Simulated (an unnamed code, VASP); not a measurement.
# Two plane-wave programs on KC

```
K C
1.0
     4.39647   -3.02983   -0.01677
     4.39647    3.02983   -0.01677
    -2.60049    0.00000    4.03373
K C
2 2
Direct
  0.25124 0.25124 0.25106
  0.74876 0.74876 0.74894
  0.89555 0.10445 0.50000
  0.10445 0.89555 0.50000
```

Change from the starting cell: the structure that the rattled cell fell into.

Alike in both runs: functional PBE; k mesh 6 × 6 × 6; occupations gaussian, width 0.02 eV; no spin polarisation.

The unnamed code relaxed the structure, and its values are those at the end. VASP's run is a single point on that final structure, the one shown.

```csv
,VASP,unnamed code
version,VASP 6.6.1,unnamed code
potentials or method,"VASP PAW PBE potentials, release 64 (K_sv, C_h)","scalar-relativistic, plane waves, PAW"
plane-wave cutoff (eV),1300,420
valence electrons in the cell,26,26
```

VASP gave:

* gap on the k mesh at the Fermi level (eV): 3.29
* least direct gap on the mesh (eV): 3.30
* pressure (GPa): 0.0
* rms of the force components (eV/Å): 0.009

Task: Estimate the unnamed code's values.

Result: gap on the k mesh at the Fermi level (eV): 3.29; least direct gap on the mesh (eV): 3.30; pressure (GPa): 0.0; rms of the force components (eV/Å): 0.000.

With one functional, cell and mesh, what is left measures potentials, basis and numerics.

Cost of the runs:

- unnamed code: 21 s of wall time on 1 thread of an Intel Xeon at 2.3 GHz, started by `dft run input.yaml --threads 1 --pin off --max-ram 2560MiB --backend cpu --events-out ev --progress --plain --runs-dir out`.

Each run was timed once on a shared host, so it is rough. The unnamed code's time covers its whole relaxation, of 5 steps. The unnamed code was a development build. These times show the scale of the cost.
